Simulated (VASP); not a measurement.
# Si6Ge (P1) in VASP: single point with PBE

Aim: the single point of Si6Ge with PBE.

All numbers are computed with VASP 6.6.1; they aren't measurements. Logs are shortened: lines on timing, memory, paths and dates and some standing lists are left out, and cuts for length are marked.

### 1 The cell of the first run

The typed cell holds 14 atoms: a = 5.853 Å, b = 6.692 Å, c = 7.758 Å, α = 90.09°, β = 89.99°, γ = 116.39°.

### 2 Single point, PBE

Contents of INCAR:

```
SYSTEM = Si6Ge
  ALGO = Normal
  EDIFF = 1E-6
  ENCUT = 500
  GGA = PE
  GGA_COMPAT = .False.
  ISIF = 2
  ISMEAR = 0
  LASPH = .True.
  LCHARG = .True.
  LELF = .True.
  LREAL = .False.
  LVHAR = .True.
  LWAVE = .False.
  NBANDS = 51
  NELM = 120
  PREC = Accurate
  SIGMA = 0.2
```

Contents of KPOINTS:

```
k-points
0
Gamma
  4 4 4
  0 0 0
```

Contents of POSCAR:

```
Si6Ge
1.0
   -5.8532920374      0.0007012518     -0.0220957778
    2.9516952525     -0.0052629944      6.0053090544
   -0.0007260001      7.7582103511     -0.0059326029
Si Ge
12 2
Direct
   -0.0014389967      0.4191869021      0.2507740854
   -0.0027176706      0.4174626378      0.7504064290
    0.3927988016      0.3717247582      0.2524264689
    0.3923142822      0.3716949763      0.7472225648
    0.5889754727      0.1055106934      0.2483351830
    0.5871427195      0.1054329947      0.7509908082
    0.0061607150      0.6283078729      0.5011728496
    0.0029015807      0.6257958636      0.0005712267
    0.5807552593      0.5913498920     -0.0001536597
    0.5800212125      0.5911415562      0.5002062008
    0.4470164101      0.8799226937     -0.0004269321
    0.4540516732      0.8872358399      0.4994665420
    0.9898398002      1.0106050927      0.3255084304
    0.9895492366      1.0093692188      0.6734998031
```

Potentials or basis: VASP PAW PBE potentials, release 64 (Si, Ge_d).

Run with:

```bash
> cat potpaw_PBE.64/Si/POTCAR potpaw_PBE.64/Ge_d/POTCAR > POTCAR
> mpirun -np 1 vasp_std > vasp.out
```

OUTCAR:

```text
SYSTEM = Si6Ge
   EDIFF = 1E-6
   ENCUT = 500
   GGA = PE
   ISIF = 2
   ISMEAR = 0
   LASPH = .True.
   LREAL = .False.
   NELM = 120
   PREC = Accurate

 ion  position               nearest neighbor table
   1  0.999  0.419  0.251-   8 2.38   7 2.38   5 2.38   3 2.47  13 2.77
   2  0.997  0.417  0.750-   8 2.38   6 2.38   7 2.38   4 2.46  14 2.77
   3  0.393  0.372  0.252-  10 2.37   9 2.40   1 2.47   5 2.51  13 2.58
   4  0.392  0.372  0.747-  10 2.37   9 2.40   2 2.46   6 2.51  14 2.58
   5  0.589  0.106  0.248-  12 2.35  11 2.36   1 2.38   3 2.51  13 2.76
   6  0.587  0.105  0.751-  12 2.35  11 2.36   2 2.38   4 2.51  14 2.77
   7  0.006  0.628  0.501-   1 2.38   2 2.38  10 2.39  12 2.42  14 2.92  13 2.94
   8  0.003  0.626  0.001-   9 2.38   1 2.38   2 2.38  11 2.39
   9  0.581  0.591  1.000-   8 2.38  11 2.38   4 2.40   3 2.40
  10  0.580  0.591  0.500-   4 2.37   3 2.37   7 2.39  12 2.40
  11  0.447  0.880  1.000-   5 2.36   6 2.36   9 2.38   8 2.39
  12  0.454  0.887  0.499-   6 2.35   5 2.35  10 2.40   7 2.42
  13  0.990  0.011  0.326-   3 2.58  14 2.70   5 2.76   1 2.77   7 2.94
  14  0.990  0.009  0.673-   4 2.58  13 2.70   6 2.77   2 2.77   7 2.92

  LATTYP: Found a triclinic cell.
 ALAT       =     6.6915072593
 B/A-ratio  =     0.8747407060
 C/A-ratio  =     1.1594118265
 COS(alpha) =     0.0002162680
 COS(beta)  =     0.0015140667
 COS(gamma) =     0.4444954157

  Lattice vectors:

 A1 = (  -2.9516952525,   0.0052629944,  -6.0053090544)
 A2 = (  -5.8532920374,   0.0007012518,  -0.0220957778)
 A3 = (  -0.0007260001,   7.7582103511,  -0.0059326029)

Analysis of symmetry for initial positions (statically):
=====================================================================
 Subroutine PRICEL returns:
 Original cell was already a primitive cell.

 Routine SETGRP: Setting up the symmetry group for a
 triclinic supercell.

 Subroutine GETGRP returns: Found  1 space group operations
 (whereof  1 operations were pure point group operations)
 out of a pool of  2 trial point group operations.

The static configuration has the point symmetry C_1 .

Analysis of symmetry for dynamics (positions and initial velocities):
=====================================================================
 Subroutine PRICEL returns:
 Original cell was already a primitive cell.

 Routine SETGRP: Setting up the symmetry group for a
 triclinic supercell.

 Subroutine GETGRP returns: Found  1 space group operations
 (whereof  1 operations were pure point group operations)
 out of a pool of  2 trial point group operations.

The dynamic configuration has the point symmetry C_1 .

 Subroutine INISYM returns: Found  1 space group operations
 (whereof  1 operations are pure point group operations),
 and found     1 'primitive' translations

----------------------------------------------------------------------------------------

                                     Primitive cell

  volume of cell :     272.2014

  direct lattice vectors                    reciprocal lattice vectors
    -5.853292037  0.000701252 -0.022095778    -0.171161603  0.000048315  0.084128417
     2.951695252 -0.005262994  6.005309054    -0.000629753  0.000127513  0.166828968
    -0.000726000  7.758210351 -0.005932603     0.000015044  0.128895788  0.000105569

  length of vectors
     5.853333784  6.691507259  7.758212653     0.190719394  0.166830205  0.128895832

  position of ions in fractional coordinates (direct lattice)
     0.998561003  0.419186902  0.250774085
     0.997282329  0.417462638  0.750406429
     0.392798802  0.371724758  0.252426469
     0.392314282  0.371694976  0.747222565
     0.588975473  0.105510693  0.248335183
     0.587142720  0.105432995  0.750990808
     0.006160715  0.628307873  0.501172850
     0.002901581  0.625795864  0.000571227
     0.580755259  0.591349892  0.999846340
     0.580021213  0.591141556  0.500206201
     0.447016410  0.879922694  0.999573068
     0.454051673  0.887235840  0.499466542
     0.989839800  0.010605093  0.325508430
     0.989549237  0.009369219  0.673499803

  ion indices of the primitive-cell ions
   primitive index   ion index
                 1           1
                 2           2
                 3           3
                 4           4
                 5           5
                 6           6
                 7           7
                 8           8
                 9           9
                10          10
                11          11
                12          12
                13          13
                14          14

----------------------------------------------------------------------------------------

 KPOINTS: k-points

Automatic generation of k-mesh.
 Grid dimensions read from file:
 generate k-points for:    4    4    4

 Generating k-lattice:

  Cartesian coordinates                     Fractional coordinates (reciprocal lattice)
    -0.042790401  0.000012079  0.021032104     0.250000000  0.000000000  0.000000000
    -0.000157438  0.000031878  0.041707242     0.000000000  0.250000000  0.000000000
     0.000003761  0.032223947  0.000026392    -0.000000000 -0.000000000  0.250000000

  Length of vectors
     0.047679849  0.041707551  0.032223958

  Shift w.r.t. Gamma in fractional coordinates (k-lattice)
     0.000000000  0.000000000  0.000000000

 Subroutine IBZKPT returns following result:
 ===========================================

 Found     36 irreducible k-points:

 Following reciprocal coordinates:
            Coordinates               Weight
  0.000000  0.000000  0.000000      1.000000
  0.250000  0.000000  0.000000      2.000000
  0.500000  0.000000  0.000000      1.000000
  0.000000  0.250000  0.000000      2.000000
  0.250000  0.250000  0.000000      2.000000
  0.500000  0.250000  0.000000      2.000000
[... 16 lines left out ...]
  0.000000 -0.250000  0.250000      2.000000
  0.250000 -0.250000  0.250000      2.000000
 [... further k-points ...]
   k-points           NKPTS =     36   k-points in BZ     NKDIM =     36   number of bands    NBANDS=     51
   number of dos      NEDOS =    301   number of ions     NIONS =     14
   total plane-waves  NPLWV = 144000
   dimension x,y,z NGX =    48 NGY =   50 NGZ =   60
   dimension x,y,z NGXF=    96 NGYF=  100 NGZF=  120
   ions per type =              12   2
   NGX,Y,Z   is equivalent  to a cutoff of  13.63, 12.42, 12.86 a.u.
   NGXF,Y,Z  is equivalent  to a cutoff of  27.27, 24.84, 25.71 a.u.
 SYSTEM =  Si6Ge
   PREC   = accura    normal or accurate (medium, high low for compatibility)
   ISTART =      0    job   : 0-new  1-cont  2-samecut
   ICHARG =      2    charge: 1-file 2-atom 10-const
   ISPIN  =      1    spin polarized calculation?
   LNONCOLLINEAR =      F non collinear calculations
   LSORBIT =      F    spin-orbit coupling
   LASPH  =      T    aspherical Exc in radial PAW
   ENCUT  =  500.0 eV  36.75 Ry    6.06 a.u.  10.67 12.20 14.15*2*pi/ulx,y,z
   NELM   =    120;   NELMIN=  2; NELMDL= -5     # of ELM steps
   EDIFF  = 0.1E-05   stopping-criterion for ELM
   LREAL  =      F    real-space projection
   EDIFFG = 0.1E-04   stopping-criterion for IOM
   NSW    =      0    number of steps for IOM
   IBRION =     -1    ionic relax: 0-MD 1-quasi-New 2-CG
   NFREE  =      0    steps in history (QN), initial steepest desc. (CG)
   ISIF   =      2    stress and relaxation
   ISYM   =      2    0-nonsym 1-usesym 2-fastsym
   POTIM  = 0.5000    time-step for ionic-motion
   TEBEG  =    0.0;   TEEND  =   0.0 temperature during run
   PSTRESS=    0.0 pullay stress
   NELECT =      76.0000    total number of electrons
   NUPDOWN=      -1.0000    fix difference up-down
   EMIN   =  10.00;   EMAX   =-10.00  energy-range for DOS
   EFERMI =   0.00;   METHOD = LEGACY
   ISMEAR =     0;   SIGMA  =   0.20  broadening in eV -4-tet -1-fermi 0-gaus
   EFERMI_NEDOS =   21; number of points for ismear=-14 and -15
   IALGO  =     38    algorithm
   IMIX   =      4    mixing-type and parameters
     AMIX     =   0.40;   BMIX     =  1.00
     AMIX_MAG =   1.60;   BMIX_MAG =  1.00
  volume/ion in A,a.u.               =      19.44       131.21
  Fermi-wavevector in a.u.,A,eV,Ry     =   1.069997  2.022001 15.577226  1.144894
  Thomas-Fermi vector in A             =   2.205694
   LORBIT       =      0    0 simple, 1 ext, 2 COOP (PROOUT), +10 PAW based schemes
   GGA     = PE    functional components
   LHFCALC =     F    Hartree Fock is set to
   AEXX    =    0.0000 exact exchange contribution
   IVDW    =     0    specifies the selected vdW correction
   LEPSILON=     F    determine dielectric tensor
   LRPA    =     F    only Hartree local field effects (RPA)
 non-spin polarized calculation
 Gauss-broadening in eV      SIGMA  =   0.20
  energy-cutoff  :      500.00
  volume of cell :      272.20
 maximum number of plane-waves:      6942
 NGX is ok and might be reduce to    48

 number of electron      76.0000013 magnetization

 Free energy of the ion-electron system (eV)
  ---------------------------------------------------
  ext. energy  EPLUGINS =         0.00000000
  ---------------------------------------------------
  free energy    TOTEN  =       -70.96639749 eV

  energy without entropy =      -70.89816051  energy(sigma->0) =      -70.93227900

 E-fermi :   6.6761     XC(G=0):  -9.8177

 val. band max:        6.5527227080   @ k =  -0.2500  -0.2500   0.2500
 cond. band min:       6.7112561747   @ k =  -0.2500  -0.0000   0.2500
 fundamental gap:      0.1585334667
 Fermi energy:         6.6760966562

 k-point     1 :       0.0000    0.0000    0.0000
  band No.  band energies     occupation
      1     -18.1102      2.00000
      2     -18.1066      2.00000
      3     -18.0946      2.00000
      4     -18.0903      2.00000
      5     -18.0877      2.00000
      6     -18.0467      2.00000
[... 1261 lines left out ...]
     49       9.5635      0.00000
     50       9.9416      0.00000

 [... further k-points ...]

 [bands above 50 left out]

------------------------ aborting loop because EDIFF is reached ----------------------------------------

  FORCE on cell =-STRESS in cart. coord.  units (eV):
  Direction    XX          YY          ZZ          XY          YZ          ZX
  --------------------------------------------------------------------------------------
  -------------------------------------------------------------------------------------
  Total       -0.0138423      0.0024733     -0.1492968      0.0184910      0.1210206      0.2178566
  in kB       -0.0814755      0.0145581     -0.8787612      0.1088380      0.7123275      1.2823043
  external PRESSURE =      -0.3152262 kB  Pullay stress =       0.0000000 kB

 VOLUME and BASIS-vectors are now :
 -----------------------------------------------------------------------------
  energy-cutoff  :      500.00
  volume of cell :      272.20
      direct lattice vectors                 reciprocal lattice vectors
    -5.853292037  0.000701252 -0.022095778    -0.171161603  0.000048315  0.084128417
     2.951695252 -0.005262994  6.005309054    -0.000629753  0.000127513  0.166828968
    -0.000726000  7.758210351 -0.005932603     0.000015044  0.128895788  0.000105569

 POSITION                                       TOTAL-FORCE (eV/Angst)
 -----------------------------------------------------------------------------------
     -4.60774      1.94405      2.49380         0.009979      0.003241      0.002799
     -4.60571      5.82031      2.48050         0.002500     -0.005041      0.023238
     -1.20213      1.95670      2.22215        -0.001506     -0.005734      0.008450
     -1.19974      5.79543      2.21904        -0.001493      0.011437      0.009085
     -3.13619      1.92649      0.61914         0.007783      0.022919      0.013446
     -3.12606      5.82620      0.61573         0.003233     -0.005266     -0.001425
      1.81815      3.88490      3.77007        -0.016198     -0.004382     -0.025523
      1.83017      0.00114      3.75803         0.005570     -0.003440     -0.020915
     -1.65457      7.75431      3.53247         0.012847      0.005293     -0.009587
     -1.65053      3.87800      3.53420         0.005821     -0.013611      0.004909
     -0.01998      7.75058      5.26840        -0.012669     -0.000137      0.019920
     -0.03921      3.87062      5.31513        -0.004790      0.007351      0.005469
     -5.76275      2.52600      0.03988        -0.011844     -0.022596     -0.019935
     -5.76495      5.22580      0.03040         0.000767      0.009968     -0.009932
 -----------------------------------------------------------------------------------
    total drift:                               -0.000158      0.000747     -0.000276

  FREE ENERGIE OF THE ION-ELECTRON SYSTEM (eV)
  ---------------------------------------------------
  free  energy   TOTEN  =       -70.9663974865 eV

  energy  without entropy=      -70.8981605140  energy(sigma->0) =      -70.93227900
```

It took 12 min on 1 thread of Oxide Virtual Turin-like, shared host; peak memory 0.53 GiB.

What came out:

```yaml
Free_energy: -70.9664 eV
Pressure: 0.0 GPa
Largest_force: 0.032 eV/Å
Band_gap_on_the_k_mesh: zero (bands 38 and 39 overlap by 0.91 eV)
```

Forces on the atoms (eV/Å):
```
Si   0.010  0.003  0.003
Si   0.003 -0.005  0.023
Si  -0.002 -0.006  0.008
Si  -0.001  0.011  0.009
Si   0.008  0.023  0.013
Si   0.003 -0.005 -0.001
Si  -0.016 -0.004 -0.026
Si   0.006 -0.003 -0.021
Si   0.013  0.005 -0.010
Si   0.006 -0.014  0.005
Si  -0.013  0.000  0.020
Si  -0.005  0.007  0.005
Ge  -0.012 -0.023 -0.020
Ge   0.001  0.010 -0.010
```

Stress tensor (GPa, compression positive):
```
-0.01  0.01  0.13
 0.01  0.00  0.07
 0.13  0.07 -0.09
```

The gap in the log of VASP goes by the Fermi energy; the results here count the filled bands.